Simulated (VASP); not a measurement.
Write the native input for VASP 6.6.1 that does the following.

```yaml
Task: single point
Functional: PBEsol
Potentials_or_basis: VASP PAW PBE potentials, release 64 (Zn, O_h, H_h)
Cutoff: 1000 eV
k_mesh: 4 × 4 × 8
Occupations: gaussian, width 0.05 eV
Spin: no spin polarisation
Dipole_correction: no
Further_INCAR_settings: ALGO = Normal; EDIFF = 1e-06; NBANDS = 46
```

The structure of Zn4HO4 (a cell with a defect) lies in POSCAR:

```
Zn4HO4
1.0
    5.5148137916      0.0000000000      0.0000000000
    0.0000000000      5.5148137916      0.0000000000
    0.0000000000      0.0000000000      3.2430062931
Zn O H
4 4 1
Direct
    0.1820657240      0.1820657240      0.5000000000
    0.8179342760      0.8179342760      0.5000000000
    0.6820657240      0.3179342760      0.0000000000
    0.3179342760      0.6820657240      0.0000000000
    0.8180023132      0.1819976868      0.5000000000
    0.1819976868      0.8180023132      0.5000000000
    0.6819976868      0.6819976868      0.0000000000
    0.3180023132      0.3180023132      0.0000000000
    1.0000405349     -0.2180023132      0.2000000000
```

The input as run:

INCAR

```
  ALGO = Normal
  EDIFF = 1E-6
  ENCUT = 1000
  GGA = PS
  GGA_COMPAT = F
  ISIF = 2
  ISMEAR = 0
  LASPH = T
  LCHARG = F
  LREAL = F
  LWAVE = F
  NBANDS = 46
  NELM = 120
  PREC = Accurate
  SIGMA = 0.05
```

KPOINTS

```
k-points
0
Gamma
  4 4 8
```

Potentials or basis: VASP PAW PBE potentials, release 64 (Zn, O_h, H_h).

Run with:

```sh
$ cat potpaw_PBE.64/Zn/POTCAR potpaw_PBE.64/O_h/POTCAR potpaw_PBE.64/H_h/POTCAR > POTCAR
$ mpirun -np 1 vasp_std > vasp.out
```

Results of the run:

```json
{"Pressure": "10.2 GPa", "Largest force": "4.340 eV/Å", "Band gap on the k mesh": "zero (an odd number of electrons rules out a gap without spin polarisation)"}
```

Caveat: the PAW data sets were made with another functional, which shifts forces and pressure a little; an odd number of electrons without spin polarisation forces a metal; a magnetic or distorted state may lie lower.

It took 10 min on 1 thread of AMD EPYC 9R45 96-Core Processor (Zen 5) (shared host), peak memory 0.76 GiB.
